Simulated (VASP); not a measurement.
# HC16 (a cell with a defect) in VASP: molecular dynamics with PBE

Aim: the molecular dynamics of HC16 (a cell with a defect) with PBE.

All numbers are computed with VASP 6.6.1; they aren't measurements. Logs are shortened: lines on timing, memory, paths and dates and some standing lists are left out, and cuts for length are marked.

## Step 1: The cell of the first run

The cell holds a defect, 17 atoms: a = 5.049 Å, b = 5.049 Å, c = 5.049 Å, α = 60.00°, β = 60.00°, γ = 60.00°.

## Step 2: Molecular dynamics, PBE, collinear spin

Contents of INCAR:

```
SYSTEM = HC16
  ALGO = Normal
  ANDERSEN_PROB = 0.0
  EDIFF = 1E-5
  ENCUT = 440
  GGA = PE
  GGA_COMPAT = .FALSE.
  IBRION = 0
  ISIF = 2
  ISMEAR = -1
  ISPIN = 2
  ISYM = 0
  KPAR = 4
  LASPH = .TRUE.
  LCHARG = .FALSE.
  LORBIT = 11
  LREAL = .FALSE.
  LWAVE = .FALSE.
  MAGMOM = 0 0 0 0 0 0 0 0 0.09 0 0 0 0 0 0 0 0.35
  MAXMIX = 40
  MDALGO = 1
  NBANDS = 50
  NELM = 200
  NELMIN = 4
  NSW = 40
  POTIM = 0.5
  PREC = Normal
  RANDOM_SEED = 661922 0 0
  SIGMA = 0.02
  TEBEG = 1800.0
  TEEND = 1800.0
```

Contents of KPOINTS:

```
k-points
0
G
  3 3 3
  0 0 0
```

Contents of POSCAR:

```
HC16
1.0
    0.0000000000      3.5700000000      3.5700000000
    3.5700000000      0.0000000000      3.5700000000
    3.5700000000      3.5700000000      0.0000000000
C H
16 1
Direct
    0.0031791500     -0.0032641800     -0.0031001400
    0.1257573400      0.1246375700      0.1247588900
    0.0030415900     -0.0031767800      0.5030194900
    0.1255316100      0.1234827900      0.6254096000
    0.0028695700      0.5027859100     -0.0028917500
    0.1255386600      0.6251903000      0.1236881000
    0.0000800000      0.4998187500      0.4999868300
    0.1255423000      0.6251941200      0.6254206000
    0.5000668900     -0.0001541100     -0.0000032800
    0.6248470900      0.1246626900      0.1247833600
    0.4970577200     -0.0031997100      0.5030569300
    0.6247613500      0.1245733600      0.6258803900
    0.4971788600      0.5028228600     -0.0029142700
    0.6246636900      0.6260513000      0.1245972400
    0.4972636100      0.5026881900      0.5027497200
    0.6238012200      0.6251932700      0.6254197600
    0.7512390500      0.2471854700      0.2498198400
```

Potentials or basis: VASP PAW PBE potentials, release 64 (C, H).

Command:

```console
> cat potpaw_PBE.64/C/POTCAR potpaw_PBE.64/H/POTCAR > POTCAR
> mpirun -np 4 vasp_std > vasp.out
```

OUTCAR:

```text
SYSTEM = HC16
   EDIFF = 1E-5
   ENCUT = 440
   GGA = PE
   IBRION = 0
   ISIF = 2
   ISMEAR = -1
   ISPIN = 2
   ISYM = 0
   LASPH = .TRUE.
   LORBIT = 11
   LREAL = .FALSE.
   NELM = 200
   NELMIN = 4
   NSW = 40
   POTIM = 0.5
   PREC = Normal
   TEBEG = 1800.0

 ion  position               nearest neighbor table
   1  0.003  0.997  0.997-   4 1.53   6 1.53  10 1.56   2 1.56
   2  0.126  0.125  0.125-   9 1.54   5 1.56   3 1.56   1 1.56
   3  0.003  0.997  0.503-   4 1.53   8 1.53   2 1.56  12 1.56
   4  0.126  0.123  0.625-   1 1.53  11 1.53   3 1.53   7 1.55
   5  0.003  0.503  0.997-   6 1.53   8 1.53   2 1.56  14 1.56
   6  0.126  0.625  0.124-   1 1.53  13 1.53   5 1.53   7 1.55
[... 8 lines left out ...]
  15  0.497  0.503  0.503-  16 1.53   8 1.53  12 1.56  14 1.56
  16  0.624  0.625  0.625-  11 1.53  13 1.53  15 1.53   7 1.55
  17  0.751  0.247  0.250-

IMPORTANT INFORMATION: All symmetrisations will be switched off!
NOSYMM: (Re-)initialisation of all symmetry stuff for point group C_1.

----------------------------------------------------------------------------------------

                                     Primitive cell

  volume of cell :      90.9986

  direct lattice vectors                    reciprocal lattice vectors
     0.000000000  3.570000000  3.570000000    -0.140056022  0.140056022  0.140056022
     3.570000000  0.000000000  3.570000000     0.140056022 -0.140056022  0.140056022
     3.570000000  3.570000000  0.000000000     0.140056022  0.140056022 -0.140056022

  length of vectors
     5.048742418  5.048742418  5.048742418     0.242584147  0.242584147  0.242584147

  position of ions in fractional coordinates (direct lattice)
     0.003179150  0.996735820  0.996899860
     0.125757340  0.124637570  0.124758890
     0.003041590  0.996823220  0.503019490
     0.125531610  0.123482790  0.625409600
     0.002869570  0.502785910  0.997108250
     0.125538660  0.625190300  0.123688100
[... 9 lines left out ...]
     0.623801220  0.625193270  0.625419760
     0.751239050  0.247185470  0.249819840

  ion indices of the primitive-cell ions
   primitive index   ion index
                 1           1
                 2           2
                 3           3
                 4           4
                 5           5
                 6           6
[... 9 lines left out ...]
                16          16
                17          17

----------------------------------------------------------------------------------------

 KPOINTS: k-points

Automatic generation of k-mesh.
 Grid dimensions read from file:
 generate k-points for:    3    3    3

 Generating k-lattice:

  Cartesian coordinates                     Fractional coordinates (reciprocal lattice)
    -0.046685341  0.046685341  0.046685341     0.333333333  0.000000000  0.000000000
     0.046685341 -0.046685341  0.046685341     0.000000000  0.333333333  0.000000000
     0.046685341  0.046685341 -0.046685341     0.000000000  0.000000000  0.333333333

  Length of vectors
     0.080861382  0.080861382  0.080861382

  Shift w.r.t. Gamma in fractional coordinates (k-lattice)
     0.000000000  0.000000000  0.000000000

 Subroutine IBZKPT returns following result:
 ===========================================

 Found     14 irreducible k-points:

 Following reciprocal coordinates:
            Coordinates               Weight
  0.000000  0.000000  0.000000      1.000000
  0.333333  0.000000  0.000000      2.000000
  0.000000  0.333333  0.000000      2.000000
  0.000000  0.000000  0.333333      2.000000
  0.333333  0.333333  0.333333      2.000000
  0.333333  0.333333  0.000000      2.000000
  0.000000  0.333333  0.333333      2.000000
  0.333333  0.000000  0.333333      2.000000
 -0.333333  0.333333  0.000000      2.000000
  0.000000 -0.333333  0.333333      2.000000
[... 21 lines left out ...]
   NELM   =    200;   NELMIN=  4; NELMDL= -5     # of ELM steps
   EDIFF  = 0.1E-04   stopping-criterion for ELM
   LREAL  =      F    real-space projection
   EDIFFG = 0.1E-03   stopping-criterion for IOM
   NSW    =     40    number of steps for IOM
   IBRION =      0    ionic relax: 0-MD 1-quasi-New 2-CG
   NFREE  =      0    steps in history (QN), initial steepest desc. (CG)
   ISIF   =      2    stress and relaxation
   ISYM   =      0    0-nonsym 1-usesym 2-fastsym
   POTIM  = 0.5000    time-step for ionic-motion
   TEBEG  = 1800.0;   TEEND  =1800.0 temperature during run
   PSTRESS=    0.0 pullay stress
   NELECT =      65.0000    total number of electrons
   NUPDOWN=      -1.0000    fix difference up-down
   EMIN   =  10.00;   EMAX   =-10.00  energy-range for DOS
   EFERMI =   0.00;   METHOD = LEGACY
   ISMEAR =    -1;   SIGMA  =   0.02  broadening in eV -4-tet -1-fermi 0-gaus
   EFERMI_NEDOS =   21; number of points for ismear=-14 and -15
   IALGO  =     38    algorithm
   IMIX   =      4    mixing-type and parameters
     AMIX     =   0.40;   BMIX     =  1.00
     AMIX_MAG =   1.60;   BMIX_MAG =  1.00
  volume/ion in A,a.u.               =       5.35        36.12
  Fermi-wavevector in a.u.,A,eV,Ry     =   1.463416  2.765455 29.138043  2.141586
  Thomas-Fermi vector in A             =   2.579513
   LORBIT       =     11    0 simple, 1 ext, 2 COOP (PROOUT), +10 PAW based schemes
   GGA     = PE    functional components
   LHFCALC =     F    Hartree Fock is set to
   AEXX    =    0.0000 exact exchange contribution
   IVDW    =     0    specifies the selected vdW correction
   LEPSILON=     F    determine dielectric tensor
   LRPA    =     F    only Hartree local field effects (RPA)
 molecular dynamics for ions
 spin polarized calculation
  energy-cutoff  :      440.00
  volume of cell :       91.00
 maximum number of plane-waves:      1932
   NGX = 17   NGY = 17   NGZ = 17

--------------------------------------- Ionic step        1  -------------------------------------------

 number of electron      65.0000002 magnetization       0.1102780

 Free energy of the ion-electron system (eV)
  ---------------------------------------------------
  ext. energy  EPLUGINS =         0.00000000
  ---------------------------------------------------
  free energy    TOTEN  =      -142.78374872 eV

  energy without entropy =     -142.78060508  energy(sigma->0) =     -142.78217690

------------------------ aborting loop because EDIFF is reached ----------------------------------------

  FORCE on cell =-STRESS in cart. coord.  units (eV):
  Direction    XX          YY          ZZ          XY          YZ          ZX
  --------------------------------------------------------------------------------------
  -------------------------------------------------------------------------------------
  Total        7.3132400      7.3144593      7.3142525      0.0103251      0.0137222     -0.0008342
  in kB      128.7614224    128.7828894    128.7792487      0.1817905      0.2416008     -0.0146882
  external PRESSURE =     128.7745202 kB  Pullay stress =       0.0000000 kB
[... 160 lines left out ...]
  ENERGY OF THE ELECTRON-ION-THERMOSTAT SYSTEM (eV)
  ---------------------------------------------------
% ion-electron   TOTEN  =      -142.651529  see above
  kinetic energy EKIN   =         3.590726
  kin. lattice  EKIN_LAT=         0.000000  (temperature 1736.18 K)
  nose potential ES     =         0.000000
  nose kinetic   EPS    =         0.000000
  ---------------------------------------------------
  total energy   ETOTAL =      -139.060802 eV

[... ionic steps 4 to 37 ...]

--------------------------------------- Ionic step       38  -------------------------------------------

 number of electron      65.0000001 magnetization       0.0990553

------------------------ aborting loop because EDIFF is reached ----------------------------------------
[... 117 lines left out ...]
--------------------------------------- Ionic step       40  -------------------------------------------

 number of electron      65.0000000 magnetization       0.0758821

 Free energy of the ion-electron system (eV)
  ---------------------------------------------------
  ext. energy  EPLUGINS =         0.00000000
  ---------------------------------------------------
  free energy    TOTEN  =      -140.69444047 eV

  energy without entropy =     -140.69233612  energy(sigma->0) =     -140.69338830

 E-fermi :  12.2986     XC(G=0): -13.3594

 val. band max:       12.2828340154   @ k =   0.0000   0.3333   0.3333
 cond. band min:      12.3564548652   @ k =   0.3333   0.0000   0.3333
 fundamental gap:      0.0736208497
 Fermi energy:        12.2986318623

 spin component 1

 k-point     1 :       0.0000    0.0000    0.0000
  band No.  band energies     occupation
      1     -11.9731      1.00000
      2      -6.4551      1.00000
      3      -6.2249      1.00000
      4      -6.0571      1.00000
      5      -5.7834      1.00000
      6      -4.7472      1.00000
[... 647 lines left out ...]
     43      19.3759      0.00000
     44      19.6518      0.00000
 Fermi energy:        12.2986318623

 spin component 2

 k-point     1 :       0.0000    0.0000    0.0000
  band No.  band energies     occupation
      1     -11.9623      1.00000
      2      -6.4421      1.00000
      3      -6.2185      1.00000
      4      -6.0526      1.00000
      5      -5.7748      1.00000
      6      -4.7241      1.00000
[... 647 lines left out ...]
     43      19.3883      0.00000
     44      19.6612      0.00000
 [bands above 44 left out]

------------------------ aborting loop because EDIFF is reached ----------------------------------------

  FORCE on cell =-STRESS in cart. coord.  units (eV):
  Direction    XX          YY          ZZ          XY          YZ          ZX
  --------------------------------------------------------------------------------------
  -------------------------------------------------------------------------------------
  Total        9.2185600      9.5849407      9.0660551      0.2434409     -2.8300476      0.1343886
  in kB      162.3076625    168.7583883    159.6225668      4.2861717    -49.8275658      2.3661294
  external PRESSURE =     163.5628725 kB  Pullay stress =       0.0000000 kB
[... 38 lines left out ...]
  ENERGY OF THE ELECTRON-ION-THERMOSTAT SYSTEM (eV)
  ---------------------------------------------------
% ion-electron   TOTEN  =      -140.694440  see above
  kinetic energy EKIN   =         1.638363
  kin. lattice  EKIN_LAT=         0.000000  (temperature  792.18 K)
  nose potential ES     =         0.000000
  nose kinetic   EPS    =         0.000000
  ---------------------------------------------------
  total energy   ETOTAL =      -139.056078 eV

 total charge

# of ion       s       p       d       tot
------------------------------------------
    1        0.850   1.796   0.000   2.645
    2        0.833   1.733   0.000   2.566
    3        0.839   1.738   0.000   2.578
    4        0.826   1.682   0.000   2.508
    5        0.840   1.731   0.000   2.571
    6        0.844   1.803   0.000   2.647
[... 9 lines left out ...]
   16        0.837   1.747   0.000   2.583
   17        0.540   0.063   0.000   0.603
--------------------------------------------------
tot         13.981  27.914   0.000  41.895

 magnetization (x)

# of ion       s       p       d       tot
------------------------------------------
    1        0.001   0.001   0.000   0.001
    2        0.000  -0.000   0.000  -0.000
    3        0.000  -0.000   0.000   0.000
    4        0.000   0.000   0.000   0.000
    5        0.001   0.001   0.000   0.001
    6        0.000   0.000   0.000   0.000
[... 9 lines left out ...]
   16        0.000   0.001   0.000   0.001
   17        0.012   0.000   0.000   0.013
--------------------------------------------------
tot          0.020   0.009   0.000   0.029
```

Run time: 3.7 min. Hardware: 4 MPI ranks of AMD EPYC 9R45 (Zen 5), shared host; peak memory 0.3 GiB.

Results:

```yaml
Valence_electrons_inside_the_program's_atomic_spheres: C 2.65, 2.57, 2.58, 2.51, 2.55, 2.61, 2.56, 2.62, 2.60 (each value once); H 0.60
```

Step by step:
| step | potential energy change (eV) | largest force (eV/Å) | pressure (GPa) | volume (Å³) | temperature (K) |
| --- | --- | --- | --- | --- | --- |
| 1 | 0.0000 | 0.2506 | 12.88 | 91.00 | 1800 |
| 2 | 0.0337 | 0.8419 | 12.93 | 91.00 | 1784 |
| 3 | 0.1322 | 1.6786 | 13.12 | 91.00 | 1736 |
| 4 | 0.2905 | 2.4966 | 13.45 | 91.00 | 1660 |
| 5 | 0.5008 | 3.2805 | 13.89 | 91.00 | 1559 |
| 6 | 0.7538 | 4.0192 | 14.41 | 91.00 | 1437 |
| 7 | 1.0381 | 4.7012 | 14.99 | 91.00 | 1299 |
| 8 | 1.3417 | 5.3183 | 15.60 | 91.00 | 1153 |
| 9 | 1.6520 | 5.9006 | 16.22 | 91.00 | 1003 |
| 10 | 1.9565 | 6.4292 | 16.81 | 91.00 | 857 |
| 11 | 2.2437 | 6.8789 | 17.35 | 91.00 | 718 |
| 12 | 2.5031 | 7.2418 | 17.82 | 91.00 | 593 |
| 13 | 2.7260 | 7.5121 | 18.19 | 91.00 | 485 |
| 14 | 2.9058 | 7.6861 | 18.45 | 91.00 | 398 |
| 15 | 3.0379 | 7.7631 | 18.60 | 91.00 | 335 |
| 16 | 3.1201 | 7.7454 | 18.63 | 91.00 | 295 |
| 17 | 3.1524 | 7.6378 | 18.53 | 91.00 | 279 |
| 18 | 3.1370 | 7.4473 | 18.33 | 91.00 | 287 |
| 19 | 3.0778 | 7.1833 | 18.03 | 91.00 | 315 |
| 20 | 2.9804 | 6.8560 | 17.65 | 91.00 | 362 |
| 21 | 2.8516 | 6.4763 | 17.20 | 91.00 | 424 |
| 22 | 2.6992 | 6.0546 | 16.71 | 91.00 | 497 |
| 23 | 2.5314 | 5.6010 | 16.20 | 91.00 | 578 |
| 24 | 2.3566 | 5.2338 | 15.69 | 91.00 | 663 |
| 25 | 2.1831 | 4.9076 | 15.19 | 91.00 | 746 |
| 26 | 2.0187 | 4.5342 | 14.74 | 91.00 | 825 |
| 27 | 1.8703 | 4.1151 | 14.35 | 91.00 | 897 |
| 28 | 1.7439 | 3.6529 | 14.03 | 91.00 | 958 |
| 29 | 1.6439 | 3.1525 | 13.79 | 91.00 | 1006 |
| 30 | 1.5735 | 3.1010 | 13.64 | 91.00 | 1040 |
| 31 | 1.5340 | 3.3474 | 13.59 | 91.00 | 1059 |
| 32 | 1.5251 | 3.7186 | 13.63 | 91.00 | 1064 |
| 33 | 1.5450 | 4.1481 | 13.77 | 91.00 | 1054 |
| 34 | 1.5903 | 4.5422 | 13.99 | 91.00 | 1032 |
| 35 | 1.6563 | 4.8931 | 14.28 | 91.00 | 1001 |
| 36 | 1.7375 | 5.1939 | 14.64 | 91.00 | 962 |
| 37 | 1.8277 | 5.4396 | 15.04 | 91.00 | 918 |
| 38 | 1.9204 | 5.6261 | 15.47 | 91.00 | 874 |
| 39 | 2.0096 | 5.7513 | 15.92 | 91.00 | 831 |
| 40 | 2.0893 | 5.8143 | 16.36 | 91.00 | 792 |

Caveat: the k points lie up to 0.51 Å⁻¹ apart; the cutoff is under 1.25 times the usual one of these potentials, so pressure, stress and relaxed cells hold a basis-set (Pulay) error.
